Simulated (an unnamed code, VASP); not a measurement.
**Bi2Se3 in VASP and in the unnamed code**

The input INCAR:

```
SYSTEM = Bi2Se3
ALGO = Normal
EDIFF = 1E-6
ENCUT = 520
GGA = PE
ISIF = 2
ISMEAR = 0
LASPH = .True.
LCHARG = .False.
LREAL = .False.
LWAVE = .False.
NBANDS = 32
NELM = 80
PREC = Accurate
SIGMA = 0.05
```

Contents of KPOINTS:

```
k-points
0
Gamma
  6 6 6
  0 0 0
```

The input POSCAR:

```
Bi2Se3
1.0
    2.0413150769      1.1785538091     10.4340296434
   -2.0413150769      1.1785538091     10.4340296434
    0.0000000000     -2.3571076182     10.4340296434
Bi Se
2 3
Direct
    0.3955941725      0.3955941725      0.3955941725
    0.6044058275      0.6044058275      0.6044058275
    0.0000000000      0.0000000000      0.0000000000
    0.2210304535      0.2210304535      0.2210304535
    0.7789695465      0.7789695465      0.7789695465
```

Input for the unnamed code:

```yaml
crystal:
  lattice:
    - [2.0413150769, 1.1785538091, 10.4340296434]
    - [-2.0413150769, 1.1785538091, 10.4340296434]
    - [0.0, -2.3571076182, 10.4340296434]
  atoms:
    - { symbol: Bi, position: [0.3955941725, 0.3955941725, 0.3955941725] }
    - { symbol: Bi, position: [0.6044058275, 0.6044058275, 0.6044058275] }
    - { symbol: Se, position: [0.0, 0.0, 0.0] }
    - { symbol: Se, position: [0.2210304535, 0.2210304535, 0.2210304535] }
    - { symbol: Se, position: [0.7789695465, 0.7789695465, 0.7789695465] }
basis:
  ecutwfc: 420
kpoints:
  mp_grid: { grid: [6, 6, 6] }
hamiltonian:
  xc: pbe
scf:
  occupations: { method: gaussian, width: 0.05 }
output:
  forces: true
  stress: true
  eigenvalues: true
```

Change from the starting cell: strain -0.025 along x and y, +0.000 along z, atoms carried along.

Alike in both runs: task single point; functional PBE; k mesh 6 × 6 × 6; occupations gaussian, width 0.05 eV; no spin polarisation.

```csv
,VASP,unnamed code
version,VASP 6.6.1,unnamed code
potentials or method,"VASP PAW PBE potentials, release 64 (Bi_d, Se)","scalar-relativistic, plane waves, PAW"
plane-wave cutoff (eV),520,420
valence electrons in the cell,48,78
```

|  | VASP | unnamed code | unnamed code less VASP |
| --- | --- | --- | --- |
| gap on the k mesh at the Fermi level (eV) | 0.80 | 0.80 | +0.003 |
| least direct gap on the mesh (eV) | 0.80 | 0.80 | -0.001 |
| pressure (GPa) | 3.0 | 3.0 | -0.02 |
| traceless stress, the component that is largest in VASP (GPa) | -0.75 | -0.76 | -0.004 |
| rms of the force components (eV/Å) | 0.155 | 0.149 | -0.0061 |

Atom by atom the forces differ by 0.006 eV/Å (rms over components). VASP's potentials hold 48 valence electrons a cell and the unnamed code's 78, so a difference there can come from the potentials and not from the codes.

Neither program's run includes spin-orbit coupling.

Run times:

- unnamed code: 3.6 s of wall time on 2 threads of an Intel Xeon 6975P-C (Granite Rapids), started by `dft run input.yaml --threads 2 --pin off --max-ram 5120MiB --backend cpu --events-out ev --progress --plain --runs-dir out`.

Each time is that of a single run on a host shared with other jobs, which can slow it. A time includes anything else that the run computed. The unnamed code was a development build.
